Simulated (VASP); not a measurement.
# WS2 (P6_3/mmc) in VASP: a series of runs

Runs on WS2. Level: PBE+U. Tasks: single point.

Program: VASP 6.6.1. These are calculated values, not measurements. Logs are shortened: lines on timing, memory, paths and dates and some standing lists are left out, and cuts for length are marked.

## (1) The cell of the first run

The structure is hexagonal, space group P6_3/mmc (No. 194). Conventional cell: a = 3.180 Å, b = 3.180 Å, c = 12.500 Å, α = 90.00°, β = 90.00°, γ = 120.00°. Within 3.2 Å of W (site symmetry -6m2) lie 6 S at 2.45 Å and 6 W at 3.18 Å. Within 3.3 Å of S (site symmetry 3m) lie 3 W at 2.45 Å and 7 S at 3.18 to 3.25 Å.

## (2) Single point, PBE+U, collinear spin

File INCAR:

```
SYSTEM = WS2
ALGO     = Normal         ! electronic algorithm
EDIFF    = 1E-6           ! SCF threshold, eV
ENCUT    = 520            ! plane-wave cutoff, eV
GGA      = PE             ! functional
ISIF     = 2              ! what is computed and relaxed
ISMEAR   = 0              ! smearing method
ISPIN    = 2              ! spin polarisation
LASPH    = .TRUE.         ! aspherical terms in the spheres
LCHARG   = .FALSE.        ! write CHGCAR
LDAU     = .TRUE.         ! DFT+U
LDAUJ    = 0 0          
LDAUL    = 2 -1           ! shell
LDAUPRINT= 1            
LDAUTYPE = 2            
LDAUU    = 4 0            ! U, eV
LMAXMIX  = 4              ! l up to which the mixer works
LORBIT   = 11             ! projections on sites
LREAL    = .FALSE.        ! projectors in reciprocal space
LWAVE    = .FALSE.        ! write WAVECAR
MAGMOM   = 2 -2 0 0 0 0   ! initial moments
NBANDS   = 39             ! bands
NELM     = 150            ! most SCF steps
PREC     = Accurate       ! precision mode
SIGMA    = 0.05           ! smearing width, eV
```

File KPOINTS:

```
k-points
0
G
  7 7 2
  0 0 0
```

File POSCAR:

```
WS2
1.0
    3.1799994900      0.0000000000      0.0000000000
   -1.5899997400      2.7539603400      0.0000000000
    0.0000000000      0.0000000000     12.4999993200
W S
2 4
Direct
    0.3333333333      0.6666666667      0.2500000000
    0.6666666667      0.3333333333      0.7500000000
    0.3333333333      0.6666666667      0.6200000000
    0.6666666667      0.3333333333      0.1200000000
    0.3333333333      0.6666666667      0.8800000000
    0.6666666667      0.3333333333      0.3800000000
```

Potentials or basis: VASP PAW PBE potentials, release 64 (W_sv, S).

On the command line:

```console
> cat potpaw_PBE.64/W_sv/POTCAR potpaw_PBE.64/S/POTCAR > POTCAR
> mpirun -np 1 vasp_std > vasp.out
```

OUTCAR:

```text
SYSTEM = WS2
   EDIFF = 1E-6
   ENCUT = 520
   GGA = PE
   ISIF = 2
   ISMEAR = 0
   ISPIN = 2
   LASPH = .TRUE.
   LORBIT = 11
   LREAL = .FALSE.
   NELM = 150
   PREC = Accurate

 ion  position               nearest neighbor table
   1  0.333  0.667  0.250-   4 2.45   6 2.45   4 2.45   6 2.45   4 2.45   6 2.45
   2  0.667  0.333  0.750-   3 2.45   5 2.45   3 2.45   5 2.45   3 2.45   5 2.45
   3  0.333  0.667  0.620-   2 2.45   2 2.45   2 2.45
   4  0.667  0.333  0.120-   1 2.45   1 2.45   1 2.45
   5  0.333  0.667  0.880-   2 2.45   2 2.45   2 2.45
   6  0.667  0.333  0.380-   1 2.45   1 2.45   1 2.45

  LATTYP: Found a hexagonal cell.
 ALAT       =     3.1799994900
 C/A-ratio  =     3.9308180266

  Lattice vectors:

 A1 = (   3.1799994900,   0.0000000000,   0.0000000000)
 A2 = (  -1.5899997400,   2.7539603400,   0.0000000000)
 A3 = (   0.0000000000,   0.0000000000,  12.4999993200)

Analysis of symmetry for initial positions (statically):
=====================================================================
 Subroutine PRICEL returns:
 Original cell was already a primitive cell.

 Routine SETGRP: Setting up the symmetry group for a
 hexagonal supercell.

 Subroutine GETGRP returns: Found 24 space group operations
 (whereof 12 operations were pure point group operations)
 out of a pool of 24 trial point group operations.

The static configuration has the point symmetry D_3d.
 The point group associated with its full space group is D_6h.

Analysis of symmetry for dynamics (positions and initial velocities):
=====================================================================
 Subroutine PRICEL returns:
 Original cell was already a primitive cell.

 Routine SETGRP: Setting up the symmetry group for a
 hexagonal supercell.

 Subroutine GETGRP returns: Found 24 space group operations
 (whereof 12 operations were pure point group operations)
 out of a pool of 24 trial point group operations.

The dynamic configuration has the point symmetry D_3d.
 The point group associated with its full space group is D_6h.

Analysis of structural, dynamic, and magnetic symmetry:
=====================================================================
 Subroutine PRICEL returns:
 Original cell was already a primitive cell.

 Routine SETGRP: Setting up the symmetry group for a
 hexagonal supercell.

 Subroutine GETGRP returns: Found 24 space group operations
 (whereof 12 operations were pure point group operations)
 out of a pool of 24 trial point group operations.

The overall configuration has the point symmetry D_3d.
 The point group associated with its full space group is D_6h.

 Subroutine INISYM returns: Found 24 space group operations
 (whereof 12 operations are pure point group operations),
 and found     1 'primitive' translations

----------------------------------------------------------------------------------------

                                     Primitive cell

  volume of cell :     109.4699

  direct lattice vectors                    reciprocal lattice vectors
     3.179999490  0.000000000  0.000000000     0.314465459  0.181556717  0.000000000
    -1.589999740  2.753960340  0.000000000     0.000000000  0.363113435  0.000000000
     0.000000000  0.000000000 12.499999320     0.000000000  0.000000000  0.080000004

  length of vectors
     3.179999490  3.179999485 12.499999320     0.363113435  0.363113435  0.080000004
[... 149 lines left out ...]
  o =  0.3268  v =  0.0000  0.0000  0.0000  0.0000  0.0000  0.0279  0.0000  0.0000 -0.0000  0.9996      0.0000  0.0000  0.0000  0.0000  0.0000  0.0000  0.0000  0.0000  0.0000  0.0000
  o =  0.3268  v =  0.0000  0.0000  0.0000  0.0000  0.0000 -0.9996  0.0000 -0.0000 -0.0000  0.0279      0.0000  0.0000  0.0000  0.0000  0.0000  0.0000  0.0000  0.0000  0.0000  0.0000
  o =  0.3268  v =  0.0126 -0.0000  0.0000 -0.0000  0.9999  0.0000  0.0000  0.0000  0.0000  0.0000      0.0000  0.0000  0.0000  0.0000  0.0000  0.0000  0.0000  0.0000  0.0000  0.0000
  o =  0.3268  v =  0.9999  0.0000  0.0000  0.0000 -0.0126  0.0000  0.0000  0.0000  0.0000  0.0000      0.0000  0.0000  0.0000  0.0000  0.0000  0.0000  0.0000  0.0000  0.0000  0.0000
  o =  0.3568  v = -0.0000  0.0000  1.0000  0.0000 -0.0000  0.0000  0.0000  0.0000  0.0000  0.0000      0.0000  0.0000  0.0000  0.0000  0.0000  0.0000  0.0000  0.0000  0.0000  0.0000
  o =  0.3569  v =  0.0000  0.0000  0.0000  0.0000  0.0000 -0.0000 -0.0000  1.0000  0.0000 -0.0000      0.0000  0.0000  0.0000  0.0000  0.0000  0.0000  0.0000  0.0000  0.0000  0.0000

atom =   2  type =  1  l = 2

 onsite density matrix

spin component  1

  0.3268  0.0000 -0.0000 -0.0000 -0.0000
  0.0000  0.3057  0.0000  0.0000 -0.0000
 -0.0000  0.0000  0.3569 -0.0000 -0.0000
 -0.0000  0.0000 -0.0000  0.3057 -0.0000
 -0.0000 -0.0000 -0.0000 -0.0000  0.3268

spin component  2

  0.3268  0.0000 -0.0000 -0.0000 -0.0000
  0.0000  0.3058 -0.0000  0.0000 -0.0000
 -0.0000 -0.0000  0.3568  0.0000 -0.0000
 -0.0000  0.0000  0.0000  0.3058  0.0000
 -0.0000 -0.0000 -0.0000  0.0000  0.3268

 occupancies and eigenvectors

  o =  0.3057  v =  0.0000 -0.8447 -0.0000  0.5352  0.0000  0.0000  0.0000  0.0000  0.0000  0.0000      0.0000  0.0000  0.0000  0.0000  0.0000  0.0000  0.0000  0.0000  0.0000  0.0000
  o =  0.3057  v = -0.0000 -0.5352 -0.0000 -0.8447  0.0000  0.0000  0.0000  0.0000  0.0000  0.0000      0.0000  0.0000  0.0000  0.0000  0.0000  0.0000  0.0000  0.0000  0.0000  0.0000
  o =  0.3058  v =  0.0000  0.0000  0.0000  0.0000  0.0000 -0.0000  0.8447 -0.0000 -0.5352  0.0000      0.0000  0.0000  0.0000  0.0000  0.0000  0.0000  0.0000  0.0000  0.0000  0.0000
  o =  0.3058  v =  0.0000  0.0000  0.0000  0.0000  0.0000 -0.0000 -0.5352  0.0000 -0.8447 -0.0000      0.0000  0.0000  0.0000  0.0000  0.0000  0.0000  0.0000  0.0000  0.0000  0.0000
  o =  0.3268  v = -0.9944 -0.0000 -0.0000 -0.0000 -0.1061  0.0000  0.0000  0.0000  0.0000  0.0000      0.0000  0.0000  0.0000  0.0000  0.0000  0.0000  0.0000  0.0000  0.0000  0.0000
  o =  0.3268  v =  0.1061 -0.0000 -0.0000 -0.0000 -0.9944  0.0000  0.0000  0.0000  0.0000  0.0000      0.0000  0.0000  0.0000  0.0000  0.0000  0.0000  0.0000  0.0000  0.0000  0.0000
  o =  0.3268  v =  0.0000  0.0000  0.0000  0.0000  0.0000 -0.9977  0.0000 -0.0000 -0.0000 -0.0683      0.0000  0.0000  0.0000  0.0000  0.0000  0.0000  0.0000  0.0000  0.0000  0.0000
  o =  0.3268  v =  0.0000  0.0000  0.0000  0.0000  0.0000 -0.0683 -0.0000  0.0000  0.0000  0.9977      0.0000  0.0000  0.0000  0.0000  0.0000  0.0000  0.0000  0.0000  0.0000  0.0000
  o =  0.3568  v =  0.0000  0.0000  0.0000  0.0000  0.0000 -0.0000  0.0000  1.0000  0.0000 -0.0000      0.0000  0.0000  0.0000  0.0000  0.0000  0.0000  0.0000  0.0000  0.0000  0.0000
  o =  0.3569  v = -0.0000 -0.0000  1.0000 -0.0000 -0.0000  0.0000  0.0000  0.0000  0.0000  0.0000      0.0000  0.0000  0.0000  0.0000  0.0000  0.0000  0.0000  0.0000  0.0000  0.0000

 number of electron      52.0000006 magnetization      -0.0000000

 Free energy of the ion-electron system (eV)
  ---------------------------------------------------
  ext. energy  EPLUGINS =         0.00000000
  ---------------------------------------------------
  free energy    TOTEN  =       -38.32308411 eV

  energy without entropy =      -38.32308411  energy(sigma->0) =      -38.32308411

 E-fermi :   7.5485     XC(G=0): -10.8609

 val. band max:        7.1028966168   @ k =   0.0000   0.0000   0.0000
 cond. band min:       8.2117175710   @ k =   0.1429   0.1429   0.0000
 fundamental gap:      1.1088209542
 Fermi energy:         7.5484744553

 spin component 1

 k-point     1 :       0.0000    0.0000    0.0000
  band No.  band energies     occupation
      1     -68.0723      1.00000
      2     -68.0722      1.00000
      3     -32.2351      1.00000
      4     -32.2350      1.00000
      5     -32.0918      1.00000
      6     -32.0918      1.00000
[... 645 lines left out ...]
     37      14.1503      0.00000
     38      14.1504      0.00000
 Fermi energy:         7.5484744553

 spin component 2

 k-point     1 :       0.0000    0.0000    0.0000
  band No.  band energies     occupation
      1     -68.0723      1.00000
      2     -68.0722      1.00000
      3     -32.2351      1.00000
      4     -32.2350      1.00000
      5     -32.0918      1.00000
      6     -32.0918      1.00000
[... 645 lines left out ...]
     37      14.1503      0.00000
     38      14.1504      0.00000
 [bands above 38 left out]

------------------------ aborting loop because EDIFF is reached ----------------------------------------

  FORCE on cell =-STRESS in cart. coord.  units (eV):
  Direction    XX          YY          ZZ          XY          YZ          ZX
  --------------------------------------------------------------------------------------
  -------------------------------------------------------------------------------------
  Total        0.6324957      0.6324957     -2.4982396      0.0000000      0.0000000     -0.0000000
  in kB        9.2570679      9.2570679    -36.5636835      0.0000000      0.0000000     -0.0000000
  external PRESSURE =      -6.0165159 kB  Pullay stress =       0.0000000 kB

 VOLUME and BASIS-vectors are now :
 -----------------------------------------------------------------------------
  energy-cutoff  :      520.00
  volume of cell :      109.47
      direct lattice vectors                 reciprocal lattice vectors
     3.179999490  0.000000000  0.000000000     0.314465459  0.181556717  0.000000000
    -1.589999740  2.753960340  0.000000000     0.000000000  0.363113435  0.000000000
     0.000000000  0.000000000 12.499999320     0.000000000  0.000000000  0.080000004

 POSITION                                       TOTAL-FORCE (eV/Angst)
 -----------------------------------------------------------------------------------
      0.00000      1.83597      3.12500         0.000000      0.000000      0.000000
      1.59000      0.91799      9.37500        -0.000000     -0.000000      0.000000
      0.00000      1.83597      7.75000         0.000000     -0.000000      0.709234
      1.59000      0.91799      1.50000        -0.000000      0.000000      0.709234
      0.00000      1.83597     11.00000         0.000000      0.000000     -0.709234
      1.59000      0.91799      4.75000        -0.000000     -0.000000     -0.709234
 -----------------------------------------------------------------------------------
    total drift:                               -0.000000      0.000000     -0.000000

  FREE ENERGIE OF THE ION-ELECTRON SYSTEM (eV)
  ---------------------------------------------------
  free  energy   TOTEN  =       -38.3230841146 eV

  energy  without entropy=      -38.3230841146  energy(sigma->0) =      -38.32308411

 total charge

# of ion       s       p       d       tot
------------------------------------------
    1        2.323   6.315   3.193  11.832
    2        2.323   6.315   3.193  11.832
    3        1.361   2.350   0.000   3.711
    4        1.361   2.350   0.000   3.711
    5        1.361   2.350   0.000   3.711
    6        1.361   2.350   0.000   3.711
--------------------------------------------------
tot         10.091  22.030   6.387  38.508

 magnetization (x)

# of ion       s       p       d       tot
------------------------------------------
    1        0.000  -0.000   0.000   0.000
    2       -0.000   0.000  -0.000  -0.000
    3        0.000   0.000   0.000   0.000
    4       -0.000  -0.000   0.000  -0.000
    5        0.000   0.000   0.000   0.000
    6       -0.000  -0.000   0.000  -0.000
--------------------------------------------------
tot          0.000   0.000   0.000   0.000
```

Run time: 2.5 min. Hardware: 1 thread of Intel Xeon Platinum 8259CL at 2.50GHz (Skylake/Cascade Lake), shared host; peak memory 0.31 GiB.

What came out:

```yaml
Free_energy: -38.3231 eV
Pressure: -0.6 GPa
Largest_force: 0.709 eV/Å
Band_gap_on_the_k_mesh: 1.11 eV (least direct gap 2.25 eV)
Net_moment: 0.00 μB per cell
Valence_electrons_inside_the_program's_atomic_spheres: W 11.83; S 3.71
```

Forces in eV/Å, atoms in the order of the input:
```
W    0.000  0.000  0.000
W    0.000  0.000  0.000
S    0.000  0.000  0.709
S    0.000  0.000  0.709
S    0.000  0.000 -0.709
S    0.000  0.000 -0.709
```

Stress tensor (GPa, compression positive):
```
 0.93  0.00  0.00
 0.00  0.93  0.00
 0.00  0.00 -3.66
```

Eigenvalues of the final occupation matrices:
```tsv
site	spin	trace	eigenvalues
site 1 d	1	1.62	0.31 0.31 0.33 0.33 0.36
site 1 d	2	1.62	0.31 0.31 0.33 0.33 0.36
site 2 d	1	1.62	0.31 0.31 0.33 0.33 0.36
site 2 d	2	1.62	0.31 0.31 0.33 0.33 0.36
```

Caveat: spin-orbit coupling is left out, which moves the levels of the heavy elements; this functional lacks dispersion, which binds layers or chains, so the pressure and a relaxed spacing across them are unreliable. A k mesh can miss the band edges.

## (3) Single point, PBE+U, collinear spin, zero start

File INCAR:

```
SYSTEM = WS2
ALGO = Normal ; EDIFF = 1E-6
ENCUT = 520 ; GGA = PE
ISIF = 2 ; ISMEAR = 0
ISPIN = 2 ; LASPH = .TRUE.
LCHARG = .FALSE. ; LDAU = .TRUE.
LDAUJ = 0 0 ; LDAUL = 2 -1
LDAUPRINT = 1 ; LDAUTYPE = 2
LDAUU = 4 0 ; LMAXMIX = 4
LORBIT = 11 ; LREAL = .FALSE.
LWAVE = .FALSE. ; MAGMOM = 0 0 0 0 0 0
NBANDS = 39 ; NELM = 150
PREC = Accurate ; SIGMA = 0.05
```

KPOINTS is that of step 2.

POSCAR is that of step 2.

Potentials or basis: VASP PAW PBE potentials, release 64 (W_sv, S).

On the command line:

```console
> cat potpaw_PBE.64/W_sv/POTCAR potpaw_PBE.64/S/POTCAR > POTCAR
> mpirun -np 1 vasp_std > vasp.out
```

It took 2 min on 1 thread of Intel Xeon Platinum 8259CL at 2.50GHz (Skylake/Cascade Lake), shared host; peak memory 0.31 GiB.

Results (log left out):

| Item | Value |
| --- | --- |
| Free energy | -38.3231 eV |
| Pressure | -0.6 GPa |
| Largest force | 0.710 eV/Å |
| Band gap on the k mesh | 1.11 eV (least direct gap 2.25 eV) |
| Net moment | 0.00 μB per cell |
| Valence electrons inside the program's atomic spheres | W 11.83; S 3.71 |

Forces in eV/Å, atoms in the order of the input:
```
W    0.000  0.000  0.000
W    0.000  0.000  0.000
S    0.000  0.000  0.710
S    0.000  0.000  0.710
S    0.000  0.000 -0.710
S    0.000  0.000 -0.710
```

Stress tensor (GPa, compression positive):
```
 0.92  0.00  0.00
 0.00  0.92  0.00
 0.00  0.00 -3.66
```

Levels at points of the mesh, in eV from the valence-band top:
Spin up:
| k point | band 23 | band 24 | band 25 | band 26 | band 27 | band 28 | band 29 | band 30 |
| --- | --- | --- | --- | --- | --- | --- | --- | --- |
| (0.00, 0.00, 0.00) | -1.72 | -1.49 | -1.13 | 0.00 | 2.32 | 2.32 | 2.46 | 2.46 |
| (0.00, 0.00, 0.50) | -1.75 | -1.75 | -0.30 | -0.30 | 2.39 | 2.39 | 2.39 | 2.39 |
Spin down:
| k point | band 23 | band 24 | band 25 | band 26 | band 27 | band 28 | band 29 | band 30 |
| --- | --- | --- | --- | --- | --- | --- | --- | --- |
| (0.00, 0.00, 0.00) | -1.72 | -1.49 | -1.13 | 0.00 | 2.32 | 2.32 | 2.46 | 2.46 |
| (0.00, 0.00, 0.50) | -1.75 | -1.75 | -0.30 | -0.30 | 2.39 | 2.39 | 2.39 | 2.39 |

Eigenvalues of the final occupation matrices:
| site | spin | trace | eigenvalues |
| --- | --- | --- | --- |
| site 1 d | 1 | 1.62 | 0.31 0.31 0.33 0.33 0.36 |
| site 1 d | 2 | 1.62 | 0.31 0.31 0.33 0.33 0.36 |
| site 2 d | 1 | 1.62 | 0.31 0.31 0.33 0.33 0.36 |
| site 2 d | 2 | 1.62 | 0.31 0.31 0.33 0.33 0.36 |

Caveat: spin-orbit coupling is left out, which moves the levels of the heavy elements; this functional lacks dispersion, which binds layers or chains, so the pressure and a relaxed spacing across them are unreliable.
